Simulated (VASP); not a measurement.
A run of VASP 6.6.1 is set up as follows.

POSCAR

```
MgO
1.0
    2.9230552965      0.0000000000      0.0000000000
   -1.4615276482      2.5314401434      0.0000000000
    0.0000000000      0.0000000000      5.0921016473
Mg O
2 2
Direct
    0.0000000000      0.0000000000      0.0000000000
    0.0000000000      0.0000000000      0.5000000000
    0.3333333333      0.6666666667      0.2500000000
    0.6666666667      0.3333333333      0.7500000000
```

Contents of INCAR.step1:

```
SYSTEM = MgO
ALGO = Normal
EDIFF = 1E-8
ENCUT = 500
GGA = PE
ISMEAR = 0
LASPH = .TRUE.
LCHARG = .FALSE.
LREAL = .FALSE.
LWAVE = .TRUE.
NELM = 60
PREC = Accurate
SIGMA = 0.01
```

Contents of INCAR.step2:

```
SYSTEM = MgO
ALGO = Exact
EDIFF = 1E-8
ENCUT = 500
GGA = PE
ISMEAR = 0
ISTART = 1
LASPH = .TRUE.
LCHARG = .FALSE.
LOPTICS = .TRUE.
LREAL = .FALSE.
LWAVE = .TRUE.
NBANDS = 38
NELM = 1
PREC = Accurate
SIGMA = 0.01
```

Contents of INCAR.step3:

```
SYSTEM = MgO
ALGO = EVGW0
EDIFF = 1E-8
ENCUT = 500
ENCUTGW = 60
GGA = PE
ISMEAR = 0
ISTART = 1
LASPH = .TRUE.
LCHARG = .FALSE.
LREAL = .FALSE.
LWAVE = .FALSE.
NBANDS = 38
NBANDSGW = 16
NELMGW = 1
NOMEGA = 48
PREC = Accurate
PRECFOCK = Fast
SIGMA = 0.01
```

The input KPOINTS:

```
k-points
0
G
  6 6 2
  0 0 0
```

Potentials or basis: VASP PAW PBE potentials, release 64 (Mg_GW, O_GW).

Launch:

```sh
$ cat potpaw_PBE.64/Mg_GW/POTCAR potpaw_PBE.64/O_GW/POTCAR > POTCAR
$ cp INCAR.step1 INCAR
$ mpirun -np 1 vasp_std > vasp.out
$ cp INCAR.step2 INCAR
$ mpirun -np 1 vasp_std > vasp.out
$ cp INCAR.step3 INCAR
$ mpirun -np 1 vasp_std > vasp.out
```

Task: Estimate the quasiparticle gap.

Result: 6.67 eV.

Task: Predict the least direct quasiparticle gap.

Result: 6.67 eV.

Task: Estimate the band gap of the starting levels on the mesh.

Result: 4.45 eV.

Task: What does it give for the least direct gap of the starting levels on the mesh?

Result: 4.45 eV.

Caveat: the k points lie up to 0.62 Å⁻¹ apart; bands, screening cutoff and mesh are small and nothing is extrapolated, so the quasiparticle values aren't converged.

Timing: the VASP run behind this (4 atoms in its input) took 2.5 min of wall time on one MPI rank of Intel Xeon 8259CL. The host was shared with other jobs, which can slow a run.
